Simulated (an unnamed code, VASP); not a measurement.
**One calculation of GaN, two programs**

```xyz
4
Lattice="3.1518 0.0000 0.0000 -1.5759 2.7296 0.0000 0.0000 0.0000 5.1384" Properties=species:S:1:pos:R:3 pbc="T T T"
Ga    0.0000    1.8197   -0.0036
Ga    1.5759    0.9099    2.5656
N     0.0000    1.8197    1.9305
N     1.5759    0.9099    4.4997
```

Alike in both runs: functional LDA; k mesh 16 × 16 × 8; occupations fermi-dirac, width 0.1 eV; no spin polarisation.

The unnamed code relaxed the structure, and its values are those at the end. VASP's run is a single point on that final structure, the one shown.

|  | VASP | unnamed code |
| --- | --- | --- |
| version | VASP 6.6.1 | unnamed code |
| potentials or method | VASP PAW LDA potentials, release 64 (Ga_d, N_h) | PAW with the unnamed code's default frozen-core files, scalar-relativistic |
| plane-wave cutoff (eV) | 1330 | 420 |
| valence electrons in the cell | 36 | 36 |

|  | VASP | unnamed code | unnamed code less VASP |
| --- | --- | --- | --- |
| pressure (GPa) | 1.2 | 0.0 | -1.21 |

LDA's correlation is that of Perdew and Zunger in VASP and of Perdew and Wang (1992) in the unnamed code.

Time and hardware:

|  | unnamed code | VASP |
| --- | --- | --- |
| wall time | 87 s | not given |
| run on | 1 thread | 1 core |
| processor | Arm Neoverse V1 | Intel Xeon Platinum 8488C (Sapphire Rapids) |
| launch command | `dft run input.yaml --threads 1 --pin off --max-ram 3072MiB --backend cpu --events-out ev --progress --plain --runs-dir out` | `mpirun -np 1 vasp_std > vasp.out` |

Each run was timed once on a host shared with other jobs, which can slow it. The unnamed code's time covers its whole relaxation, of 8 steps. The unnamed code was a development build.
